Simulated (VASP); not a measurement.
Crystal: C.

```
C
1.0
     2.47000    0.00000    0.00000
    -1.23500    2.13908    0.00000
     0.00000    0.00000    6.79000
C
4
Direct
  0.00000 0.00000 0.00000
  0.00000 0.00000 0.50000
  0.33333 0.66667 0.00500
  0.66667 0.33333 0.50500
```

| Item | Value |
| --- | --- |
| Program | VASP 6.6.1 |
| Task | relaxation of cell and atoms |
| Functional | revPBE |
| Dispersion | D3(BJ) |
| Potentials or basis | VASP PAW PBE potentials, release 64 (C) |
| Cutoff | 600 eV |
| k mesh | 11 × 11 × 4 |
| Occupations | fermi-dirac, width 0.1 eV |
| Spin | no spin polarisation |

At the start: pressure -0.4 GPa; volume 8.97 Å³/atom.

Task: Where does the relaxation end?

Result: Over 13 steps the energy falls by 9.9 meV/atom and the volume is 8.40 Å³/atom (-6.4 %); space group P6_3/mmc (No. 194, to 0.1 Å) before and after.

The path:
```
step  energy change (eV)  largest force (eV/Å)  pressure (GPa)  volume (Å³)
   1              0.0000                0.5566           -0.43        35.88
   2             -0.0159                0.3217           -1.96        35.75
   3             -0.0213                0.0253           -1.41        35.79
   4             -0.0239                0.0420            0.66        35.41
   5             -0.0240                0.0463            1.21        35.31
   6             -0.0251                0.0445            1.19        35.23
   7             -0.0282                0.0393            1.10        35.01
   8             -0.0336                0.0290            0.95        34.57
   9             -0.0394                0.0088            0.75        33.68
  10             -0.0396                0.0039            0.73        33.46
  11             -0.0396                0.0049            0.73        33.51
  12             -0.0397                0.0028           -0.52        33.66
  13             -0.0398                0.0037            0.02        33.59
```

Final structure:
```
C
1.0
     2.47064    0.00000    0.00000
    -1.23532    2.13963    0.00000
     0.00000    0.00000    6.35504
C
4
Direct
  0.00000 0.00000 0.00252
  0.00000 0.00000 0.50252
  0.33333 0.66667 0.00248
  0.66667 0.33333 0.50248
```

Caveat: the PAW data sets were made with another functional, which shifts forces and pressure a little.

Timing: the revPBE+D3(BJ) cell relaxation behind this (4 atoms in its input) took 2.9 min of wall time on one MPI rank of Intel Xeon (Emerald Rapids). Launch command: `mpirun -np 1 vasp_std > vasp.out`. The host was shared, so the time is rough.
